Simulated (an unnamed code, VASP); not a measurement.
**SnO in VASP and in the unnamed code**

```
CELL_PARAMETERS angstrom
3.93586 0.00000 0.00000
0.00000 3.37693 0.00000
0.00000 0.00000 22.82817
ATOMIC_POSITIONS crystal
Sn 0.12879 0.25000 0.31383
Sn 0.62879 0.75000 0.19712
Sn 0.96212 0.75000 0.61013
Sn 0.46212 0.25000 0.49343
O 0.43121 0.75000 0.28465
O 0.93121 0.25000 0.22630
O 0.26455 0.25000 0.58095
O 0.76455 0.75000 0.52261
```

Alike in both runs: task single point; functional PBE; dispersion D3(BJ); k mesh 7 × 8 × 1; occupations gaussian, width 0.05 eV; no spin polarisation.

|  | VASP | unnamed code |
| --- | --- | --- |
| version | VASP 6.6.1 | unnamed code |
| potentials or method | VASP PAW PBE potentials, release 64 (Sn_d, O) | scalar-relativistic, plane waves, PAW |
| plane-wave cutoff (eV) | 520 | 420 |
| valence electrons in the cell | 80 | 80 |

The unnamed code gave:

- gap on the k mesh at the Fermi level (eV): 2.16
- least direct gap on the mesh (eV): 2.17
- rms of the force components (eV/Å): 0.022

Q: Which values does VASP return?

A: gap on the k mesh at the Fermi level (eV): 2.15; least direct gap on the mesh (eV): 2.16; rms of the force components (eV/Å): 0.050.

Run times:

- unnamed code: 46 s of wall time on 1 thread of an Arm Neoverse V1, started by `dft run input.yaml --threads 1 --pin off --max-ram 3072MiB --backend cpu --events-out ev --progress --plain --runs-dir out`.

Each time is that of a single run on a shared host, so it is rough. A time includes anything else that the run computed. The unnamed code was a development build.
